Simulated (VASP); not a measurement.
Crystal: InSb.

```
In Sb
1.0
     2.91900    0.00000    0.00000
     0.00000    5.61800    0.00000
     0.00000    0.00000    3.06600
In Sb
1 1
Cartesian
  0.0000 0.0000 0.0000
  0.0000 2.8090 2.2995
```

- Program: VASP 6.6.1
- Task: relaxation of cell and atoms
- Functional: PBE
- Potentials or basis: VASP PAW PBE potentials, release 64 (In_d, Sb_d_GW)
- Cutoff: 500 eV
- k mesh: 6 × 4 × 6
- Occupations: gaussian, width 0.1 eV
- Spin: no spin polarisation

At the start: pressure 10.3 GPa; volume 25.14 Å³/atom.

Question: Where does the relaxation end?

Answer: Over 7 steps the energy falls by 148.2 meV/atom and the volume is 29.60 Å³/atom (+17.7 %); space group Pmm2 (No. 25, to 0.1 Å) before and after.

Step by step:
| step | energy change (eV) | largest force (eV/Å) | pressure (GPa) | volume (Å³) |
| --- | --- | --- | --- | --- |
| 1 | 0.0000 | 0.1690 | 10.26 | 50.28 |
| 2 | -0.2409 | 0.0139 | -2.32 | 62.91 |
| 3 | -0.2631 | 0.0055 | -0.29 | 59.48 |
| 4 | -0.2936 | 0.0261 | -0.34 | 59.64 |
| 5 | -0.2958 | 0.0361 | -0.32 | 59.67 |
| 6 | -0.2959 | 0.0387 | -0.30 | 59.68 |
| 7 | -0.2965 | 0.0377 | 0.05 | 59.20 |

Final structure:
```cif
data_structure
_symmetry_space_group_name_H-M 'P 1'
_symmetry_Int_Tables_number 1
_cell_length_a 3.0773
_cell_length_b 6.1892
_cell_length_c 3.1082
_cell_angle_alpha 90.000
_cell_angle_beta 90.000
_cell_angle_gamma 90.000
_cell_volume 59.20
loop_
_atom_site_label
_atom_site_type_symbol
_atom_site_fract_x
_atom_site_fract_y
_atom_site_fract_z
_atom_site_occupancy
In1 In 0.00000 0.00000 0.00167 1
Sb1 Sb 0.00000 0.50000 0.74833 1
```

Caveat: the volume moved by over 15 % at a fixed basis, so the end points are rough.

Run time: the PBE cell relaxation behind this (2 atoms in its input) took 3 min (wall time) on one MPI rank of Intel Xeon Platinum 8488C (Sapphire Rapids). Command: `mpirun -np 1 vasp_std > vasp.out`. The host was shared, so the time is rough.
